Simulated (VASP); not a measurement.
A run of VASP 6.6.1 is set up as follows.

The input INCAR:

```
  ALGO = Normal
  EDIFF = 1E-6
  ENCUT = 500
  GGA = PE
  GGA_COMPAT = False
  ISIF = 2
  ISMEAR = 0
  LASPH = True
  LCHARG = True
  LELF = True
  LREAL = False
  LVHAR = True
  LWAVE = False
  NBANDS = 16
  NELM = 120
  PREC = Accurate
  SIGMA = 0.1
```

Contents of KPOINTS:

```
k-points
0
Gamma
  10 10 10
```

The input POSCAR:

```
GaSb
1.0
    0.0000000000      3.1067803676      3.1067803676
    3.1067803676      0.0000000000      3.1067803676
    3.1067803676      3.1067803676      0.0000000000
Ga Sb
1 1
Direct
    0.0000000000      0.0000000000      0.0000000000
    0.2500000000      0.2500000000      0.2500000000
```

Potentials or basis: VASP PAW PBE potentials, release 64 (Ga_d, Sb).

Launch:

```console
$ cat potpaw_PBE.64/Ga_d/POTCAR potpaw_PBE.64/Sb/POTCAR > POTCAR
$ mpirun -np 1 vasp_std > vasp.out
```

Predict the pressure.

0.1 GPa.

Estimate the band gap on the k mesh.

zero (filled and empty bands touch).

Caveat: semilocal functionals underestimate gaps, and a narrow one can read as zero; spin-orbit coupling is left out, which moves the levels of the heavy elements.

Cost: the PBE single point behind this (2 atoms in its input) needed 29 s on one MPI rank of Intel Xeon 8481C. The host was shared with other jobs, which can slow a run.
